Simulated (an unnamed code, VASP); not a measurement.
**Two plane-wave programs on W**

```
W
1.0
     0.00000    1.98648    2.20996
     1.98648    0.00000    2.20996
     1.98648    1.98648    0.00000
W
1
Direct
  0.00000 0.00000 0.00000
```

Change from the starting cell: engineering shear strain xz +0.0000, normal strain along z +0.1125.

Alike in both runs: task single point; functional LDA; k mesh 20 × 20 × 20; occupations gaussian, width 0.15 eV; no spin polarisation.

```csv
,VASP,unnamed code
version,VASP 6.6.1,unnamed code
potentials or method,"VASP PAW LDA potentials, release 64 (W_sv)","scalar-relativistic, plane waves, PAW"
plane-wave cutoff (eV),520,420
valence electrons in the cell,14,14
```

|  | VASP | unnamed code | unnamed code less VASP |
| --- | --- | --- | --- |
| gap on the k mesh at the Fermi level (eV) | none | none | - |
| pressure (GPa) | -25.7 | -26.8 | -1.13 |
| traceless stress, the component that is largest in VASP (GPa) | 7.18 | 7.26 | +0.076 |

The unnamed code warns that its potentials were made for another functional, while VASP's fit it. LDA's correlation is that of Perdew and Zunger in VASP and of Perdew and Wang (1992) in the unnamed code. A gap of «none» marks a metal or a gap that the smearing closes.

Spin-orbit coupling is off throughout.

Cost of the runs:

|  | VASP | unnamed code |
| --- | --- | --- |
| wall time | not given | 2.2 s |
| run on | 1 core | 1 thread |
| processor | Intel Xeon 8259CL | AMD EPYC 9R45 (Zen 5) |
| launch command | `mpirun -np 1 vasp_std > vasp.out` | `dft run input.yaml --threads 1 --pin off --max-ram 2048MiB --backend cpu --events-out ev --progress --plain --runs-dir out` |

Each run was timed once on a shared host, so it is rough. A run may also have computed things that aren't shown. The unnamed code was a development build.
